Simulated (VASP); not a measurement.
The system is ErCl.

```
Er Cl
1.0
     0.00000    3.07608    3.07608
     3.07608    0.00000    3.07608
     3.07608    3.07608    0.00000
Er Cl
1 1
Direct
  0.25000 0.25000 0.25000
  0.00000 0.00000 0.00000
```

The cell was built from a structure type or drawn by symmetry, and may not be a known phase.

- Program: VASP 6.6.1
- Task: relaxation of cell and atoms
- Functional: PBE
- Potentials or basis: VASP PAW PBE potentials, release 64 (Er, Cl)
- Cutoff: 600 eV
- k mesh: 16 × 16 × 16
- Occupations: gaussian, width 0.1 eV
- Spin: no spin polarisation

At the start: pressure 2.2 GPa; volume 29.11 Å³/atom.

Task: Where does the relaxation end?

Result: Over 4 steps the energy falls by 12.8 meV/atom and the volume is 31.27 Å³/atom (+7.4 %); space group F-43m (No. 216, to 0.1 Å) before and after.

Step by step:
```tsv
step	energy change (eV)	largest force (eV/Å)	pressure (GPa)	volume (Å³)
1	0.0000	0.0000	2.16	58.21
2	-0.0247	0.0000	0.51	61.58
3	-0.0255	0.0000	-0.09	62.72
4	-0.0256	0.0000	0.03	62.54
```

Final structure:
```
Er Cl
1.0
     0.00000    3.15040    3.15040
     3.15040    0.00000    3.15040
     3.15040    3.15040    0.00000
Er Cl
1 1
Cartesian
  1.5752 1.5752 1.5752
  0.0000 0.0000 0.0000
```

Caveat: an odd number of electrons without spin polarisation forces a metal; a magnetic or distorted state may lie lower; the run has no spin polarisation; semilocal functionals describe open f shells poorly, which spoils levels, moments and volumes.

Cost: the PBE cell relaxation behind this (2 atoms in its input) took 46 min of wall time on one MPI rank of Intel Xeon 8259CL. Launch command: `mpirun -np 1 vasp_std > vasp.out`. The host was shared with other jobs.
